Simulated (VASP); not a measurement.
# Li2SN2 (I4/mmm) in VASP: a series of runs

Li2SN2 is run at these levels: RPBE, PBE; tasks: single point.

All numbers are computed with VASP 6.6.1; they aren't measurements. Logs are shortened: lines on timing, memory, paths and dates and some standing lists are left out, and cuts for length are marked.

**1. The cell of the first run**

Symmetry: I4/mmm, No. 139, tetragonal system. Conventional cell: a = 4.050 Å, b = 4.050 Å, c = 9.521 Å, α = 90.00°, β = 90.00°, γ = 90.00°. N (site symmetry 4mm) has 1 S at 1.35 Å within 1.8 Å. S (site symmetry 4/mmm) has 2 N at 1.35 Å within 1.8 Å. Within 3.0 Å of Li (site symmetry -4m2) lie 4 N at 2.27 Å and 4 Li at 2.86 Å.

**2. Single point, RPBE**

Contents of INCAR:

```
ALGO = Normal
EDIFF = 1E-6
ENCUT = 750
GGA = RP
GGA_COMPAT = False
ISIF = 2
ISMEAR = -1
LASPH = True
LCHARG = False
LREAL = False
LWAVE = False
NBANDS = 19
NELM = 120
PREC = Accurate
SIGMA = 0.1
```

Contents of KPOINTS:

```
k-points
0
Gamma
  5 5 5
```

Contents of POSCAR:

```
Li2SN2
1.0
    0.0000000000      4.0500020000      0.0000000000
    4.0500020000      0.0000000000      0.0000000000
    2.0250010000      2.0250010000     -4.7607020000
N S Li
2 1 2
Direct
    0.1419000000      0.1419000000      0.7162000000
    0.8581000000      0.8581000000      0.2838000000
    0.0000000000      0.0000000000      0.0000000000
    0.7500000000      0.2500000000      0.5000000000
    0.2500000000      0.7500000000      0.5000000000
```

Potentials or basis: VASP PAW PBE potentials, release 64 (N, S, Li_sv).

Command:

```
> cat potpaw_PBE.64/N/POTCAR potpaw_PBE.64/S/POTCAR potpaw_PBE.64/Li_sv/POTCAR > POTCAR
> mpirun -np 1 vasp_std > vasp.out
```

OUTCAR:

```text
EDIFF = 1E-6
   ENCUT = 750
   GGA = RP
   ISIF = 2
   ISMEAR = -1
   LASPH = True
   LREAL = False
   NELM = 120
   PREC = Accurate

 ion  position               nearest neighbor table
   1  0.142  0.142  0.716-   3 1.35
   2  0.858  0.858  0.284-   3 1.35
   3  0.000  0.000  0.000-   1 1.35   2 1.35
   4  0.750  0.250  0.500-
   5  0.250  0.750  0.500-

  LATTYP: Found a body centered tetragonal cell.
 ALAT       =     4.0500020000
 C/A-ratio  =     2.3509627896

  Lattice vectors:

 A1 = (  -2.0250010000,   2.0250010000,   4.7607020000)
 A2 = (   2.0250010000,  -2.0250010000,   4.7607020000)
 A3 = (   2.0250010000,   2.0250010000,  -4.7607020000)

Analysis of symmetry for initial positions (statically):
=====================================================================
 Subroutine PRICEL returns:
 Original cell was already a primitive cell.

 Routine SETGRP: Setting up the symmetry group for a
 body centered tetragonal supercell.

 Subroutine GETGRP returns: Found 16 space group operations
 (whereof 16 operations were pure point group operations)
 out of a pool of 16 trial point group operations.

The static configuration has the point symmetry D_4h.

Analysis of symmetry for dynamics (positions and initial velocities):
=====================================================================
 Subroutine PRICEL returns:
 Original cell was already a primitive cell.

 Routine SETGRP: Setting up the symmetry group for a
 body centered tetragonal supercell.

 Subroutine GETGRP returns: Found 16 space group operations
 (whereof 16 operations were pure point group operations)
 out of a pool of 16 trial point group operations.

The dynamic configuration has the point symmetry D_4h.

 Subroutine INISYM returns: Found 16 space group operations
 (whereof 16 operations are pure point group operations),
 and found     1 'primitive' translations

----------------------------------------------------------------------------------------

                                     Primitive cell

  volume of cell :      78.0875

  direct lattice vectors                    reciprocal lattice vectors
     0.000000000  4.050002000  0.000000000     0.000000000  0.246913458  0.105026528
     4.050002000  0.000000000  0.000000000     0.246913458  0.000000000  0.105026528
     2.025001000  2.025001000 -4.760702000     0.000000000  0.000000000 -0.210053055

  length of vectors
     4.050002000  4.050002000  5.555676523     0.268322245  0.268322245  0.210053055

  position of ions in fractional coordinates (direct lattice)
     0.141900000  0.141900000  0.716200000
     0.858100000  0.858100000  0.283800000
     0.000000000  0.000000000  0.000000000
     0.750000000  0.250000000  0.500000000
     0.250000000  0.750000000  0.500000000

  ion indices of the primitive-cell ions
   primitive index   ion index
                 1           1
                 2           2
                 3           3
                 4           4
                 5           5

----------------------------------------------------------------------------------------

 KPOINTS: k-points

Automatic generation of k-mesh.
 Grid dimensions read from file:
 generate k-points for:    5    5    5

 Generating k-lattice:

  Cartesian coordinates                     Fractional coordinates (reciprocal lattice)
     0.000000000  0.049382692  0.021005306     0.200000000  0.000000000  0.000000000
     0.049382692  0.000000000  0.021005306     0.000000000  0.200000000  0.000000000
     0.000000000  0.000000000 -0.042010611     0.000000000  0.000000000  0.200000000

  Length of vectors
     0.053664449  0.053664449  0.042010611

  Shift w.r.t. Gamma in fractional coordinates (k-lattice)
     0.000000000  0.000000000  0.000000000

 Subroutine IBZKPT returns following result:
 ===========================================

 Found     18 irreducible k-points:

 Following reciprocal coordinates:
            Coordinates               Weight
  0.000000  0.000000  0.000000      1.000000
  0.200000  0.000000 -0.000000      8.000000
  0.400000  0.000000  0.000000      8.000000
  0.200000  0.200000 -0.000000      8.000000
  0.400000  0.200000 -0.000000     16.000000
 -0.400000  0.200000  0.000000     16.000000
[... 10 lines left out ...]
  0.000000  0.000000  0.400000      2.000000
 -0.200000  0.000000  0.400000      4.000000
   k-points           NKPTS =     18   k-points in BZ     NKDIM =     18   number of bands    NBANDS=     19
   number of dos      NEDOS =    301   number of ions     NIONS =      5
   total plane-waves  NPLWV =  64800
   dimension x,y,z NGX =    36 NGY =   36 NGZ =   50
   dimension x,y,z NGXF=    72 NGYF=   72 NGZF=  100
   ions per type =               2   1   2
   NGX,Y,Z   is equivalent  to a cutoff of  14.78, 14.78, 14.96 a.u.
   NGXF,Y,Z  is equivalent  to a cutoff of  29.55, 29.55, 29.92 a.u.
 SYSTEM =  unknown system
   PREC   = accura    normal or accurate (medium, high low for compatibility)
   ISTART =      0    job   : 0-new  1-cont  2-samecut
   ICHARG =      2    charge: 1-file 2-atom 10-const
   ISPIN  =      1    spin polarized calculation?
   LNONCOLLINEAR =      F non collinear calculations
   LSORBIT =      F    spin-orbit coupling
   LASPH  =      T    aspherical Exc in radial PAW
   ENCUT  =  750.0 eV  55.12 Ry    7.42 a.u.   9.04  9.04 12.41*2*pi/ulx,y,z
   NELM   =    120;   NELMIN=  2; NELMDL= -5     # of ELM steps
   EDIFF  = 0.1E-05   stopping-criterion for ELM
   LREAL  =      F    real-space projection
   EDIFFG = 0.1E-04   stopping-criterion for IOM
   NSW    =      0    number of steps for IOM
   IBRION =     -1    ionic relax: 0-MD 1-quasi-New 2-CG
   NFREE  =      0    steps in history (QN), initial steepest desc. (CG)
   ISIF   =      2    stress and relaxation
   ISYM   =      2    0-nonsym 1-usesym 2-fastsym
   POTIM  = 0.5000    time-step for ionic-motion
   TEBEG  =    0.0;   TEEND  =   0.0 temperature during run
   PSTRESS=    0.0 pullay stress
   NELECT =      22.0000    total number of electrons
   NUPDOWN=      -1.0000    fix difference up-down
   EMIN   =  10.00;   EMAX   =-10.00  energy-range for DOS
   EFERMI =   0.00;   METHOD = LEGACY
   ISMEAR =    -1;   SIGMA  =   0.10  broadening in eV -4-tet -1-fermi 0-gaus
   EFERMI_NEDOS =   21; number of points for ismear=-14 and -15
   IALGO  =     38    algorithm
   IMIX   =      4    mixing-type and parameters
     AMIX     =   0.40;   BMIX     =  1.00
     AMIX_MAG =   1.60;   BMIX_MAG =  1.00
  volume/ion in A,a.u.               =      15.62       105.39
  Fermi-wavevector in a.u.,A,eV,Ry     =   1.073220  2.028091 15.671193  1.151800
  Thomas-Fermi vector in A             =   2.209013
   LORBIT       =      0    0 simple, 1 ext, 2 COOP (PROOUT), +10 PAW based schemes
   GGA     = RP    functional components
   LHFCALC =     F    Hartree Fock is set to
   AEXX    =    0.0000 exact exchange contribution
   IVDW    =     0    specifies the selected vdW correction
   LEPSILON=     F    determine dielectric tensor
   LRPA    =     F    only Hartree local field effects (RPA)
 non-spin polarized calculation
  energy-cutoff  :      750.00
  volume of cell :       78.09
 maximum number of plane-waves:      3663
   NGX = 19   NGY = 19   NGZ = 25

 number of electron      21.9999990 magnetization

 Free energy of the ion-electron system (eV)
  ---------------------------------------------------
  ext. energy  EPLUGINS =         0.00000000
  ---------------------------------------------------
  free energy    TOTEN  =       -20.52860069 eV

  energy without entropy =      -20.52539893  energy(sigma->0) =      -20.52699981

 E-fermi :   4.1029     XC(G=0):  -7.8126

 val. band max:        3.6416359337   @ k =   0.4000   0.4000   0.0000
 cond. band min:       4.6455968793   @ k =  -0.4000   0.4000   0.0000
 fundamental gap:      1.0039609456
 Fermi energy:         4.1029329622

 k-point     1 :       0.0000    0.0000    0.0000
  band No.  band energies     occupation
      1     -44.4380      2.00000
      2     -44.4135      2.00000
      3     -18.8493      2.00000
      4     -15.6842      2.00000
      5      -6.2048      2.00000
      6      -4.3094      2.00000
[... 11 lines left out ...]
     18      10.0951      0.00000
     19      11.6554      0.00000

 k-point     2 :       0.2000    0.0000   -0.0000
  band No.  band energies     occupation
      1     -44.4356      2.00000
      2     -44.4158      2.00000
      3     -18.8332      2.00000
      4     -15.6918      2.00000
      5      -6.1105      2.00000
      6      -4.5914      2.00000
[... 11 lines left out ...]
     18      10.0914      0.00000
     19      11.2536      0.00000

 k-point     3 :       0.4000    0.0000    0.0000
  band No.  band energies     occupation
      1     -44.4293      2.00000
      2     -44.4218      2.00000
      3     -18.8068      2.00000
      4     -15.7044      2.00000
      5      -5.9260      2.00000
      6      -5.0339      2.00000
[... 11 lines left out ...]
     18       9.7555      0.00000
     19      11.5435      0.00000

 k-point     4 :       0.2000    0.2000   -0.0000
  band No.  band energies     occupation
      1     -44.4336      2.00000
      2     -44.4176      2.00000
      3     -18.8157      2.00000
      4     -15.7040      2.00000
      5      -5.9647      2.00000
      6      -4.6772      2.00000
[... 275 lines left out ...]
     18      11.3062      0.00000
     19      11.6880      0.00000

 k-point    17 :       0.0000    0.0000    0.4000
  band No.  band energies     occupation
      1     -44.4380      2.00000
      2     -44.4135      2.00000
      3     -18.8241      2.00000
      4     -15.7549      2.00000
      5      -5.5676      2.00000
      6      -4.5218      2.00000
[... 11 lines left out ...]
     18      10.9856      0.00000
     19      11.4534      0.00000

 k-point    18 :      -0.2000    0.0000    0.4000
  band No.  band energies     occupation
      1     -44.4355      2.00000
      2     -44.4158      2.00000
      3     -18.8126      2.00000
      4     -15.7492      2.00000
      5      -5.5826      2.00000
      6      -4.6951      2.00000
[... 11 lines left out ...]
     18      11.0842      0.00000
     19      11.1313      0.00000

------------------------ aborting loop because EDIFF is reached ----------------------------------------

  FORCE on cell =-STRESS in cart. coord.  units (eV):
  Direction    XX          YY          ZZ          XY          YZ          ZX
  --------------------------------------------------------------------------------------
  -------------------------------------------------------------------------------------
  Total       -0.1289909     -0.1289909     33.9363658      0.0000000      0.0000000      0.0000000
  in kB       -2.6465999     -2.6465999    696.2968687      0.0000000      0.0000000      0.0000000
  external PRESSURE =     230.3345563 kB  Pullay stress =       0.0000000 kB

 VOLUME and BASIS-vectors are now :
 -----------------------------------------------------------------------------
  energy-cutoff  :      750.00
  volume of cell :       78.09
      direct lattice vectors                 reciprocal lattice vectors
     0.000000000  4.050002000  0.000000000     0.000000000  0.246913458  0.105026528
     4.050002000  0.000000000  0.000000000     0.246913458  0.000000000  0.105026528
     2.025001000  2.025001000 -4.760702000     0.000000000  0.000000000 -0.210053055

 POSITION                                       TOTAL-FORCE (eV/Angst)
 -----------------------------------------------------------------------------------
      2.02500      2.02500     -3.40961        -0.000000     -0.000000     13.543982
      4.05000      4.05000     -1.35109         0.000000      0.000000    -13.543982
      0.00000      0.00000      0.00000        -0.000000     -0.000000      0.000000
      2.02500      4.05000     -2.38035         0.000000      0.000000      0.000000
      4.05000      2.02500     -2.38035        -0.000000     -0.000000      0.000000
 -----------------------------------------------------------------------------------
    total drift:                               -0.000000     -0.000000      0.000000

  FREE ENERGIE OF THE ION-ELECTRON SYSTEM (eV)
  ---------------------------------------------------
  free  energy   TOTEN  =       -20.5286006893 eV

  energy  without entropy=      -20.5253989257  energy(sigma->0) =      -20.52699981
```

Wall time 66 s (1 thread of Intel Xeon 8481C, shared host); peak memory 0.25 GiB.

Results:

```yaml
Free_energy: -20.5286 eV
Pressure: 23.0 GPa
Largest_force: 13.544 eV/Å
Band_gap_on_the_k_mesh: 1.00 eV (least direct gap 1.01 eV)
```

Forces on the atoms (eV/Å):
```
N     0.000   0.000  13.544
N     0.000   0.000 -13.544
S     0.000   0.000   0.000
Li    0.000   0.000   0.000
Li    0.000   0.000   0.000
```

Stress tensor (GPa, compression positive):
```
-0.26  0.00  0.00
 0.00 -0.26  0.00
 0.00  0.00 69.63
```

Levels at points of the mesh, in eV from the valence-band top:
```tsv
k point	band 8	band 9	band 10	band 11	band 12	band 13	band 14	band 15
(0.00, 0.00, 0.00)	-6.82	-5.43	-5.43	-2.24	2.22	2.22	3.05	3.75
```

Caveat: the stress differs along the axes, from -0 to 70 GPa; the PAW data sets were made with another functional, which shifts forces and pressure a little.

**3. Single point, PBE**

Contents of INCAR:

```
  PREC = Accurate
  ENCUT = 750
  EDIFF = 1E-6
  ISMEAR = -1
  SIGMA = 0.1
  LREAL = F
  LASPH = T
  NELM = 120
  ALGO = Normal
  ISIF = 2
  LWAVE = F
  LCHARG = F
  GGA = PE
  NBANDS = 19
  GGA_COMPAT = F
```

Contents of KPOINTS:

```
Automatic mesh
0
Gamma
  5 5 5
```

POSCAR is that of step 2.

Potentials or basis: VASP PAW PBE potentials, release 64 (N, S, Li_sv).

Command:

```
> cat potpaw_PBE.64/N/POTCAR potpaw_PBE.64/S/POTCAR potpaw_PBE.64/Li_sv/POTCAR > POTCAR
> mpirun -np 1 vasp_std > vasp.out
```

Run time: 70 s. Hardware: 1 thread of Intel Xeon 8481C, shared host; peak memory 0.25 GiB.

The run converged. Its results:

| Property | Result |
| --- | --- |
| Free energy | -21.7928 eV |
| Pressure | 21.4 GPa |
| Largest force | 13.248 eV/Å |
| Band gap on the k mesh | 0.99 eV (least direct gap 1.00 eV) |

Forces in eV/Å, atoms in the order of the input:
```
N     0.000   0.000  13.248
N     0.000   0.000 -13.248
S     0.000   0.000   0.000
Li    0.000   0.000   0.000
Li    0.000   0.000   0.000
```

Stress tensor (GPa, compression positive):
```
-1.39  0.00  0.00
 0.00 -1.39  0.00
 0.00  0.00 66.85
```

Levels at points of the mesh, in eV from the valence-band top:
| k point | band 8 | band 9 | band 10 | band 11 | band 12 | band 13 | band 14 | band 15 |
| --- | --- | --- | --- | --- | --- | --- | --- | --- |
| (0.00, 0.00, 0.00) | -6.79 | -5.43 | -5.43 | -2.29 | 2.22 | 2.22 | 2.88 | 3.68 |

Caveat: the stress differs along the axes, from -1 to 67 GPa; forces of over 1 eV/Å act on the atoms, so gaps and moduli don't describe the material at rest. A k mesh can miss the band edges.
